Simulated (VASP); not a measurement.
Runs of VASP 6.6.1 on MgO. The structure is hexagonal, space group P6_3mc (No. 186). The conventional cell has a = 3.288 Å, b = 3.288 Å, c = 5.034 Å, α = 90.00°, β = 90.00°, γ = 120.00°. Mg (site symmetry 3m) has 4 O at 1.97 to 1.99 Å within 2.6 Å. O (site symmetry 3m) has 4 Mg at 1.97 to 1.99 Å within 2.6 Å. 

```tsv
level	potentials or basis	k mesh	cutoff (eV)	grid for exact exchange (PRECFOCK)	share of exact exchange	screening parameter	gap on the mesh (eV)	pressure (GPa)	largest force (eV/Å)
HSE06	VASP PAW PBE potentials, release 64 (Mg, O)	6 × 6 × 2	520	Normal	0.25	0.2079 1/Å	(a)	-0.1	0.01
r2SCAN	VASP PAW PBE potentials, release 64 (Mg, O)	6 × 6 × 2	660	-	-	-	4.21	-0.8	0.01
LDA	VASP PAW LDA potentials, release 64 (Mg, O)	3 × 3 × 2	600	-	-	-	3.42	-5.0	0.01
PBEsol	VASP PAW PBE potentials, release 64 (Mg, O)	6 × 6 × 2	600	-	-	-	3.42	(b)	0.01
PBEsol	VASP PAW PBE potentials, release 64 (Mg, O)	3 × 3 × 2	600	-	-	-	3.41	0.5	0.03
PBE	VASP PAW PBE potentials, release 64 (Mg, O)	6 × 6 × 2	600	-	-	-	3.54	3.3	0.01
PBE	VASP PAW PBE potentials, release 64 (Mg, O)	6 × 6 × 4	600	-	-	-	3.54	3.3	0.02
```

Alike in all rows: task single point; no spin polarisation; cell as given; smearing gaussian 0.01 eV.

Fill in the values left out.

(a) 5.14; (b) 0.4.

Caveats: some runs use coarse meshes; the PAW data sets were made with another functional, which shifts forces and pressure a little (at least some runs); the cell stands under pressure (at least some runs).

Wall-clock times with 4 atoms in the input: LDA single point, 12 s; PBEsol single point (2 runs), 14 to 26 s each; PBE single point (2 runs), 23 to 32 s each; r2SCAN single point, 1.9 min; HSE06 single point, 23 min. They ran on one MPI rank of Intel Xeon 8259CL. Launch command: `mpirun -np 1 vasp_std > vasp.out`. The times give a sense of scale, and aren't a controlled comparison. The hosts were shared with other jobs.
